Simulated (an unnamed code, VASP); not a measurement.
## One calculation of CdS, two programs

```xyz
2
Lattice="0.0655 2.9100 2.9100 2.9755 0.0000 2.9755 2.9100 2.9100 0.0655" Properties=species:S:1:pos:R:3 pbc="T T T"
Cd    0.0000    0.0000    0.0000
S     4.4632    4.3650    4.4632
```

Change from the starting cell: strain +0.0450 x Voigt [0, 0, 0, 0, 1, 0], atoms carried along.

Alike in both runs: task single point; functional r2SCAN; k mesh 8 × 8 × 8; occupations gaussian, width 0.05 eV; no spin polarisation.

```csv
,VASP,unnamed code
version,VASP 6.6.1,unnamed code
potentials or method,"VASP PAW PBE potentials, release 64 (Cd, S)","scalar-relativistic, plane waves, PAW"
plane-wave cutoff (eV),520,500
valence electrons in the cell,18,26
```

```csv
,VASP,unnamed code,unnamed code less VASP
gap on the k mesh at the Fermi level (eV),1.52,1.52,+0.004
least direct gap on the mesh (eV),1.52,1.52,+0.004
pressure (GPa),2.5,2.1,-0.35
"traceless stress, the component that is largest in VASP (GPa)",-2.66,-2.61,+0.055
rms of the force components (eV/Å),0.200,0.194,-0.0062
```

VASP's potentials were made for PBE, not for r2SCAN. Atom by atom the forces differ by 0.006 eV/Å (rms over components). VASP's potentials hold 18 valence electrons a cell and the unnamed code's 26, so a difference there can come from the potentials and not from the codes.

Run times:

- unnamed code: 18 s of wall time on 1 thread of an Arm Neoverse V1, started by `dft run input.yaml --threads 1 --pin off --max-ram 2560MiB --backend cpu --events-out ev --progress --plain --runs-dir out`.

Each run was timed once on a host shared with other jobs, which can slow it. A time includes anything else that the run computed. The unnamed code was a development build.
